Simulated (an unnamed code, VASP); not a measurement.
## Two plane-wave programs on ScTiTe3

```
Sc Ti Te
1.0
     5.33332    0.00000    0.00000
     0.00000    5.33332    0.00000
     0.00000    0.00000    5.33332
Sc Ti Te
1 1 3
Direct
  0.00000 0.00000 0.00000
  0.50000 0.50000 0.50000
  0.50000 0.50000 0.00000
  0.00000 0.50000 0.50000
  0.50000 0.00000 0.50000
```

Change from the starting cell: species swapped into the PrCoO3 type (Pm-3m, No. 221).

Alike in both runs: functional PBE; k mesh 8 × 8 × 8; occupations gaussian, width 0.1 eV; collinear spin.

The unnamed code relaxed the structure, and its values are those at the end. VASP's run is a single point on that final structure, the one shown.

```csv
,VASP,unnamed code
version,VASP 6.6.1,unnamed code
potentials or method,"VASP PAW PBE potentials, release 64 (Sc_sv, Ti_sv, Te), cutoff 520 eV","scalar-relativistic, plane waves, PAW"
valence electrons in the cell,41,71
```

The unnamed code gave:

```
gap on the k mesh at the Fermi level (eV)                     : none
pressure (GPa)                                                : 0.0
net moment per atom (μB)                                      : 0.19
size of the moment on the site where the two differ most (μB) : 0.62
```

Q: Estimate VASP's values.

A: gap on the k mesh at the Fermi level (eV): none; pressure (GPa): -0.3; net moment per atom (μB): 0.00; size of the moment on the site where the two differ most (μB): 0.00.

The net moments are unlike, so the other rows may belong to different states. Site moments also hang on the region over which each program counts them. A gap of «none» marks a metal or a gap that the smearing closes. VASP's potentials hold 41 valence electrons a cell and the unnamed code's 71, so a difference there can come from the potentials and not from the codes.

Spin-orbit coupling is off throughout.

Run times:

|  | unnamed code | VASP |
| --- | --- | --- |
| wall time | 166 s | not given |
| run on | 1 thread | 1 core |
| processor | Arm Neoverse V1 | AMD EPYC 9R45 (Zen 5) |
| launch command | `dft run input.yaml --threads 1 --pin off --max-ram 2048MiB --backend cpu --events-out ev --progress --plain --runs-dir out` | `mpirun -np 1 vasp_std > vasp.out` |

Each time is that of a single run on a shared host, so it is rough. The unnamed code's time covers its whole relaxation, of 4 steps. The unnamed code was a development build.
